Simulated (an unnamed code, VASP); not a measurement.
Two plane-wave programs on Ti5W

```xyz
6
Lattice="2.7418 0.0000 0.0000 0.0000 2.7418 0.0000 0.0000 0.0000 13.4707" Properties=species:S:1:pos:R:3 pbc="T T T"
Ti    0.0000    0.0000    8.9582
Ti    1.3709    1.3709   11.1923
Ti    1.3709    1.3709    2.2783
Ti    0.0000    0.0000    4.5125
Ti    1.3709    1.3709    6.7353
W     0.0000    0.0000    0.0000
```

Alike in both runs: task relaxation of cell and atoms; functional PBE; k mesh 14 × 14 × 4; occupations gaussian, width 0.1 eV; no spin polarisation.

|  | VASP | unnamed code |
| --- | --- | --- |
| version | VASP 6.6.1 | unnamed code |
| potentials or method | VASP PAW PBE potentials, release 64 (Ti_sv, W_sv) | scalar-relativistic, plane waves, PAW |
| plane-wave cutoff (eV) | 600 | 420 |
| valence electrons in the cell | 74 | 74 |

The unnamed code gave:

```
gap on the k mesh at the Fermi level, each at its own relaxed structure (eV)  : none
relaxed volume (Å³/atom)                                                      : 16.95
relaxed length of the cell vector where the two differ most in proportion (Å) : 13.529
```

What did VASP give for the same quantities?

gap on the k mesh at the Fermi level, each at its own relaxed structure (eV): none; relaxed volume (Å³/atom): 16.92; relaxed length of the cell vector where the two differ most in proportion (Å): 13.491.

A gap of «none» marks a metal or a gap that the smearing closes.

Spin-orbit coupling is off throughout.

Time and hardware:

- unnamed code: 7.5 min of wall time on 1 thread of an Intel Xeon at 2.5 GHz (Skylake/Cascade Lake), started by `dft run input.yaml --threads 1 --pin off --max-ram 2560MiB --backend cpu --events-out ev --progress --plain --runs-dir out`.

Each time is that of a single run on a host shared with other jobs, which can slow it. The unnamed code's time covers its whole relaxation, of 6 steps. The unnamed code was a development build. These times show the scale of the cost.
